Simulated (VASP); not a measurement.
A run of VASP 6.6.1:

INCAR

```
PREC = Accurate
ENCUT = 600
EDIFF = 1E-6
ISMEAR = 0
SIGMA = 0.02
LREAL = False
LASPH = True
NELM = 120
ALGO = Normal
ISIF = 2
LWAVE = False
LCHARG = False
GGA = PE
NBANDS = 28
GGA_COMPAT = False
```

KPOINTS

```
Automatic mesh
0
Gamma
  8 8 8
```

Contents of POSCAR:

```
BaZrO3
1.0
    4.1913400000      0.0000000000      0.0000000000
    0.0000000000      4.1913400000      0.0000000000
    0.0000000000      0.0000000000      4.1913400000
Ba Zr O
1 1 3
Direct
    0.0000000000      0.0000000000      0.0000000000
    0.5000000000      0.5000000000      0.5000000000
    0.0000000000      0.5000000000      0.5000000000
    0.5000000000      0.0000000000      0.5000000000
    0.5000000000      0.5000000000      0.0000000000
```

Potentials or basis: VASP PAW PBE potentials, release 64 (Ba_sv, Zr_sv, O).

The run is started by

```console
$ cat potpaw_PBE.64/Ba_sv/POTCAR potpaw_PBE.64/Zr_sv/POTCAR potpaw_PBE.64/O/POTCAR > POTCAR
$ mpirun -np 1 vasp_std > vasp.out
```

Hardware: 1 thread of Intel Xeon 8481C, on a shared host.

Question: Estimate the wall time of this run.

Answer: Run time: 100 s on 1 thread of Intel Xeon 8481C (shared host), peak memory 0.26 GiB. Counts: scf iterations 14, k points 35.
